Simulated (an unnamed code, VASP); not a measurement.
Two plane-wave programs on AlN

```
Al N
1.0
     3.50288    0.00000    0.00000
    -1.75144    3.03359    0.00000
     0.00000    0.00000    5.75076
Al N
2 2
Direct
  0.66667 0.33333 0.50022
  0.33333 0.66667 0.00022
  0.66667 0.33333 0.87478
  0.33333 0.66667 0.37478
```

Alike in both runs: task single point; functional PBEsol; k mesh 6 × 6 × 4; occupations gaussian, width 0.1 eV; no spin polarisation.

```csv
,VASP,unnamed code
version,VASP 6.6.1,unnamed code
potentials or method,"VASP PAW PBE potentials, release 64 (Al, N), cutoff 600 eV","scalar-relativistic, plane waves, PAW"
valence electrons in the cell,16,16
```

|  | VASP | unnamed code | unnamed code less VASP |
| --- | --- | --- | --- |
| gap on the k mesh at the Fermi level (eV) | 1.26 | 1.26 | -0.004 |
| least direct gap on the mesh (eV) | 1.26 | 1.26 | -0.004 |
| rms of the force components (eV/Å) | 0.094 | 0.094 | 0.0000 |

VASP's potentials were made for PBE, not for PBEsol. Atom by atom the forces differ by 0.000 eV/Å (rms over components).

Run times:

- unnamed code: 1.4 s of wall time on 1 thread of an Intel Xeon Platinum 8259CL (Skylake/Cascade Lake), started by `dft run input.yaml --threads 1 --pin off --max-ram 2560MiB --backend cpu --events-out ev --progress --plain --runs-dir out`.

Each run was timed once on a host shared with other jobs, which can slow it. A time includes anything else that the run computed. The unnamed code was a development build.
